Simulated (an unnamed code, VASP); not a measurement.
## Zn2Pb3 in VASP and in the unnamed code

```
Zn Pb
1.0
     6.27187    0.00000    0.00000
     0.00000    6.27187    0.00000
     0.00000    0.00000    5.33535
Zn Pb
2 3
Direct
  0.00000 0.00000 0.00000
  0.50000 0.50000 0.50000
  0.00000 0.50000 0.00000
  0.50000 0.00000 0.00000
  0.50000 0.50000 0.00000
```

Alike in both runs: functional PBE; k mesh 3 × 3 × 4; occupations gaussian, width 0.2 eV; no spin polarisation.

The unnamed code relaxed the structure, and its values are those at the end. VASP's run is a single point on that final structure, the one shown.

|  | VASP | unnamed code |
| --- | --- | --- |
| version | VASP 6.6.1 | unnamed code |
| potentials or method | VASP PAW PBE potentials, release 64 (Zn, Pb_d) | scalar-relativistic, plane waves, PAW |
| plane-wave cutoff (eV) | 520 | 420 |
| valence electrons in the cell | 66 | 66 |

```csv
,VASP,unnamed code,unnamed code less VASP
gap on the k mesh at the Fermi level (eV),none,none,-
pressure (GPa),0.2,0.2,0.00
```

A gap of «none» marks a metal or a gap that the smearing closes. With one functional, cell and mesh, what is left measures potentials, basis and numerics.

Neither program's run includes spin-orbit coupling.

How long it took:

- unnamed code: 22 s of wall time on 1 thread of an Intel Xeon Platinum 8375C (Ice Lake), started by `dft run input.yaml --threads 1 --pin off --max-ram 2560MiB --backend cpu --events-out ev --progress --plain --runs-dir out`.

Each run was timed once on a host shared with other jobs, which can slow it. The unnamed code's time covers its whole relaxation, of 6 steps. The unnamed code was a development build. These times show the scale of the cost.
